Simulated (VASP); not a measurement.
Here is a VASP 6.6.1 calculation.

INCAR

```
SYSTEM = Ge
PREC = Accurate
ENCUT = 520
EDIFF = 1E-8
ISMEAR = 0
SIGMA = 0.01
LREAL = .FALSE.
LASPH = .TRUE.
NELM = 100
ALGO = Normal
ISIF = 2
LWAVE = .FALSE.
LCHARG = .FALSE.
METAGGA = R2SCAN
LMIXTAU = .TRUE.
NBANDS = 21
IBRION = 6
NFREE = 2
POTIM = 0.015
NSW = 1
```

The input KPOINTS:

```
Automatic mesh
0
G
  12 12 12
  0 0 0
```

The input POSCAR:

```
Ge
1.0
    2.7367863740      2.7367863740      0.0000000000
   -2.7367863740      2.7367863740      0.0000000000
    0.0000000000      2.7367863740      2.7367863740
Ge
2
Direct
    0.5000000000      0.5000000000      0.0000000000
    0.7500000000      0.2500000000      0.5000000000
```

Potentials or basis: VASP PAW PBE potentials, release 64 (Ge_d).

Run with:

```bash
$ cat potpaw_PBE.64/Ge_d/POTCAR > POTCAR
$ mpirun -np 1 vasp_std > vasp.out
```

Task: Estimate the highest phonon frequency at Γ.

Result: 332 cm⁻¹.

Phonon frequencies in cm⁻¹ (negative: imaginary):
```
              q point        frequencies
(0.000, 0.000, 0.000)  0 0 0 332 332 332
```

Caveat: the cell stands under pressure or tension, which shifts response properties.

Timing: the r2SCAN phonon run behind this took 17 min of wall time on one MPI rank of Intel Xeon 6975P-C (Granite Rapids). The host was shared with other jobs.
